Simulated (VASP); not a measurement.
Write the native input for VASP 6.6.1 that does the following.

| Property | Result |
| --- | --- |
| Task | single point |
| Functional | PBEsol |
| Potentials or basis | VASP PAW PBE potentials, release 64 (Zr_sv, Si) |
| Cutoff | 520 eV |
| k mesh | 8 × 8 × 8 |
| Occupations | gaussian, width 0.05 eV |
| Spin | no spin polarisation |
| Dipole correction | no |
| Further INCAR settings | ALGO = Normal; EDIFF = 1e-06; NBANDS = 28 |

The structure of Zr3Si lies in POSCAR:

```
Zr3Si
1.0
    4.2572860831      0.0000000000      0.0000000000
    0.0000000000      4.2572860831      0.0000000000
    0.0000000000      0.0000000000      4.2572860831
Zr Si
3 1
Direct
    0.0000000000      0.5000000000      0.5000000000
    0.5000000000      0.5000000000      0.0000000000
    0.5000000000      0.0000000000      0.5000000000
    0.0000000000      0.0000000000      0.0000000000
```

These files were run (other wordings do the same):

INCAR

```
PREC = Accurate ; ENCUT = 520
EDIFF = 1E-6 ; ISMEAR = 0
SIGMA = 0.05 ; LREAL = F
LASPH = T ; NELM = 100
ALGO = Normal ; ISIF = 2
LWAVE = F ; LCHARG = F
GGA = PS ; NBANDS = 28
```

KPOINTS

```
regular mesh
0
Gamma
  8 8 8
```

Potentials or basis: VASP PAW PBE potentials, release 64 (Zr_sv, Si).

Command:

```bash
$ cat potpaw_PBE.64/Zr_sv/POTCAR potpaw_PBE.64/Si/POTCAR > POTCAR
$ mpirun -np 1 vasp_std > vasp.out
```

It gave:

```
Pressure               : 0.1 GPa
Band gap on the k mesh : zero (bands 20 and 21 overlap by 1.15 eV)
```

Caveat: the PAW data sets were made with another functional, which shifts forces and pressure a little.

It took 23 s on 1 thread of Intel(R) Xeon(R) 6975P-C (Granite Rapids), on a shared host, peak memory 0.2 GiB.
